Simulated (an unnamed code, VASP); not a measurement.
Co in VASP and in the unnamed code

```
Co
1.0
     0.00000    2.25200    2.25200
     2.25200    0.00000    2.25200
     2.25200    2.25200    0.00000
Co
2
Direct
  0.00000 0.00000 0.00000
  0.50000 0.50000 0.50000
```

Alike in both runs: task single point; functional LDA; k mesh 14 × 14 × 14; occupations fermi-dirac, width 0.05 eV; collinear spin.

|  | VASP | unnamed code |
| --- | --- | --- |
| version | VASP 6.6.1 | unnamed code |
| potentials or method | VASP PAW LDA potentials, release 64 (Co), cutoff 520 eV | plane waves (420 eV) with PAW, scalar-relativistic |
| valence electrons in the cell | 18 | 34 |

The unnamed code gave:

- pressure (GPa): 1.0
- net moment per atom (μB): 1.54
- size of the moment on the site where the two differ most (μB): 1.52

**Question.** Which values does VASP return?

**Answer.** Pressure (GPa): -0.5; net moment per atom (μB): 1.49; size of the moment on the site where the two differ most (μB): 1.48.

LDA's correlation is that of Perdew and Zunger in VASP and of Perdew and Wang (1992) in the unnamed code. Site moments also hang on the region over which each program counts them. VASP's potentials hold 18 valence electrons a cell and the unnamed code's 34, so a difference there can come from the potentials and not from the codes.

Cost of the runs:

|  | VASP | unnamed code |
| --- | --- | --- |
| wall time | not given | 5.7 s |
| run on | 1 core | 2 threads |
| processor | Intel Xeon 6975P-C (Granite Rapids) | Intel Xeon Platinum 8488C (Sapphire Rapids) |
| launch command | `mpirun -np 1 vasp_std > vasp.out` | `dft run input.yaml --threads 2 --pin off --max-ram 5120MiB --backend cpu --events-out ev --progress --plain --runs-dir out` |

Each run was timed once on a host shared with other jobs, which can slow it. A run may also have computed things that aren't shown. The unnamed code was a development build. These times show the scale of the cost.
